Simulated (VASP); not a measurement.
Runs of VASP 6.6.1 on AlNi (rocksalt type). The structure is that of space group Fm-3m (No. 225), or close to it. The cells are those of the table. 

| cell | gap on the mesh (eV) | pressure (GPa) |
| --- | --- | --- |
| a = 3.366 Å, angles 60.0°, 2 atoms | none | 7.5 |
| a = 2.961 Å, angles 60.0°, 2 atoms | none | 125.7 |
| a = 2.815 Å, angles 60.0°, 2 atoms | none | (a) |
| a = 3.189 Å, angles 60.0°, 2 atoms | none | 39.3 |

Alike in all rows: task single point; level PBE; potentials or basis VASP PAW PBE potentials, release 64 (Ni, Al); no spin polarisation; k mesh 15 × 15 × 15; cutoff (eV) 600; smearing fermi-dirac 0.1 eV.

Problem. Estimate the missing entries.

Solution. (a) 230.6.

Caveats: the cell stands under pressure.

A gap of «none» marks levels without a gap at the run's occupations.

Cost: 4 timed runs behind this (PBE single point; inputs of 2 atoms) took 10 to 90 s of wall time each, on one MPI rank of Intel Xeon (Emerald Rapids) or Intel Xeon 8481C. The hosts were shared, so the times are rough.
